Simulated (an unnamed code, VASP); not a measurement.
TiAl in VASP and in the unnamed code

```
CELL_PARAMETERS angstrom
3.18658 0.00000 0.00000
0.00000 3.18658 0.00000
0.00000 0.00000 3.18658
ATOMIC_POSITIONS crystal
Al 0.00000 0.00000 0.00000
Ti 0.50000 0.50000 0.50000
```

Alike in both runs: functional PBE; k mesh 14 × 14 × 14; occupations gaussian, width 0.1 eV; no spin polarisation.

The unnamed code relaxed the structure, and its values are those at the end. VASP's run is a single point on that final structure, the one shown.

```csv
,VASP,unnamed code
version,VASP 6.6.1,unnamed code
potentials or method,"VASP PAW PBE potentials, release 64 (Al, Ti_sv), cutoff 500 eV","scalar-relativistic, plane waves, PAW"
valence electrons in the cell,15,15
```

The unnamed code gave:

| Quantity | Value |
| --- | --- |
| gap on the k mesh at the Fermi level (eV) | none |
| pressure (GPa) | 0.0 |

Which values does VASP return?

gap on the k mesh at the Fermi level (eV): none; pressure (GPa): -0.1.

A gap of «none» marks a metal or a gap that the smearing closes.
